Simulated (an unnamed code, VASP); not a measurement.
One calculation of MgSe, two programs

```
CELL_PARAMETERS angstrom
0.00000 2.96850 2.96850
2.96850 0.00000 2.96850
2.96850 2.96850 0.00000
ATOMIC_POSITIONS crystal
Mg 0.00000 0.00000 0.00000
Se 0.25000 0.25000 0.25000
```

Alike in both runs: functional PBEsol; k mesh 8 × 8 × 8; occupations gaussian, width 0.02 eV; no spin polarisation.

The unnamed code relaxed the structure, and its values are those at the end. VASP's run is a single point on that final structure, the one shown.

```csv
,VASP,unnamed code
version,VASP 6.6.1,unnamed code
potentials or method,"VASP PAW PBE potentials, release 64 (Mg, Se), cutoff 600 eV","scalar-relativistic, plane waves, PAW"
valence electrons in the cell,8,26
```

```csv
,VASP,unnamed code,unnamed code less VASP
gap on the k mesh at the Fermi level (eV),2.52,2.52,-0.003
least direct gap on the mesh (eV),2.52,2.52,-0.003
pressure (GPa),0.0,0.0,0.00
```

VASP's potentials were made for PBE, not for PBEsol. VASP's potentials hold 8 valence electrons a cell and the unnamed code's 26, so a difference there can come from the potentials and not from the codes.

Time and hardware:

|  | unnamed code | VASP |
| --- | --- | --- |
| wall time | 4 s | not given |
| run on | 2 threads | 1 core |
| processor | Intel Xeon 6975P-C (Granite Rapids) | AMD EPYC 9R45 (Zen 5) |
| launch command | `dft run input.yaml --threads 2 --pin off --max-ram 5120MiB --backend cpu --events-out ev --progress --plain --runs-dir out` | `mpirun -np 1 vasp_std > vasp.out` |

Each run was timed once on a shared host, so it is rough. The unnamed code's time covers its whole relaxation, of 4 steps. The unnamed code was a development build.
